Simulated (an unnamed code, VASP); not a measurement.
## ZnO in VASP and in the unnamed code

File POSCAR:

```
ZnO
1.0
    0.0000000000      2.1337703963      2.1337703963
    2.0590884324      0.0000000000      2.1337703963
    2.0590884324      2.1337703963      0.0000000000
Zn O
1 1
Direct
    0.0000000000      0.0000000000      0.0000000000
    0.5000000000      0.5000000000      0.5000000000
```

Contents of INCAR.step1:

```
SYSTEM = ZnO
PREC     = Accurate       ! precision mode
ENCUT    = 1480           ! plane-wave cutoff, eV
ISMEAR   = 0              ! smearing method
SIGMA    = 0.01           ! smearing width, eV
LREAL    = .False.        ! projectors in reciprocal space
LASPH    = .True.         ! aspherical terms in the spheres
NELM     = 120            ! most SCF steps
NBANDS   = 16             ! bands
GGA      = PE             ! functional
ALGO     = Normal         ! electronic algorithm
EDIFF    = 1E-5           ! SCF threshold, eV
LWAVE    = .True.         ! write WAVECAR
LCHARG   = .False.        ! write CHGCAR
GGA_COMPAT= .False.
```

File INCAR.step2:

```
SYSTEM = ZnO
PREC     = Accurate       ! precision mode
ENCUT    = 1480           ! plane-wave cutoff, eV
EDIFF    = 1E-6           ! SCF threshold, eV
ISMEAR   = 0              ! smearing method
SIGMA    = 0.01           ! smearing width, eV
LREAL    = .False.        ! projectors in reciprocal space
LASPH    = .True.         ! aspherical terms in the spheres
NELM     = 120            ! most SCF steps
ALGO     = Normal         ! electronic algorithm
ISIF     = 2              ! what is computed and relaxed
LWAVE    = .False.        ! write WAVECAR
LCHARG   = .True.         ! write CHGCAR
METAGGA  = R2SCAN         ! meta-GGA
LMIXTAU  = .True.       
LELF     = .True.         ! ELF
LVHAR    = .True.       
NBANDS   = 16             ! bands
ISTART   = 1            
GGA_COMPAT= .False.
```

KPOINTS

```
Automatic mesh
0
Gamma
  10 10 10
  0 0 0
```

Input for the unnamed code:

```yaml
crystal:
  lattice:
    - [0.0, 2.1337703963, 2.1337703963]
    - [2.0590884324, 0.0, 2.1337703963]
    - [2.0590884324, 2.1337703963, 0.0]
  atoms:
    - { symbol: Zn, position: [0.0, 0.0, 0.0] }
    - { symbol: O, position: [0.5, 0.5, 0.5] }
kpoints:
  mp_grid: { grid: [10, 10, 10] }
  band_path:
    path:
      - [0.0, 0.0, 0.0]
      - [0.5, 0.0, 0.5]
      - [0.625, 0.25, 0.625]
      - [0.375, 0.375, 0.75]
      - [0.5, 0.5, 0.5]
      - [0.5, 0.25, 0.75]
      - [0.0, 0.0, 0.5]
    npoints: 1
hamiltonian:
  xc: r2scan
scf:
  occupations: { method: fixed }
  n_extra_bands: 4
output:
  forces: true
  stress: true
  eigenvalues: true
```

Change from the starting cell: uniaxial_x strain -3.5%.

Alike in both runs: task single point; functional r2SCAN; k mesh 10 × 10 × 10; no spin polarisation.

|  | VASP | unnamed code |
| --- | --- | --- |
| version | VASP 6.6.1 | unnamed code |
| potentials or method | VASP PAW PBE potentials, release 64 (Zn, O_h) | plane waves, PAW |
| plane-wave cutoff (eV) | 1480 | 500 |
| occupations | gaussian, width 0.01 eV | fixed |
| valence electrons in the cell | 18 | 18 |

VASP gave:

| Item | Value |
| --- | --- |
| gap on the k mesh at the Fermi level (eV) | 1.62 |
| pressure (GPa) | 9.3 |
| traceless stress, the component that is largest in VASP (GPa) | 3.71 |

What did the unnamed code give for the same quantities?

gap on the k mesh at the Fermi level (eV): 1.64; pressure (GPa): 7.9; traceless stress, the component that is largest in VASP (GPa): 3.44.

VASP's potentials were made for PBE, not for r2SCAN.

How long it took:

|  | VASP | unnamed code |
| --- | --- | --- |
| wall time | not given | 2.3 s |
| run on | 1 core | 4 threads |
| processor | AMD EPYC 7R43 (Zen 3) | Arm Neoverse N1 |
| launch command | `mpirun -np 1 vasp_std > vasp.out` | `dft run input.yaml --threads 4 --pin off --max-ram 3686MiB --backend cpu --events-out ev --progress --plain --runs-dir out` |

Each time is that of a single run on a shared host, so it is rough. A time includes anything else that the run computed. The unnamed code was a development build.
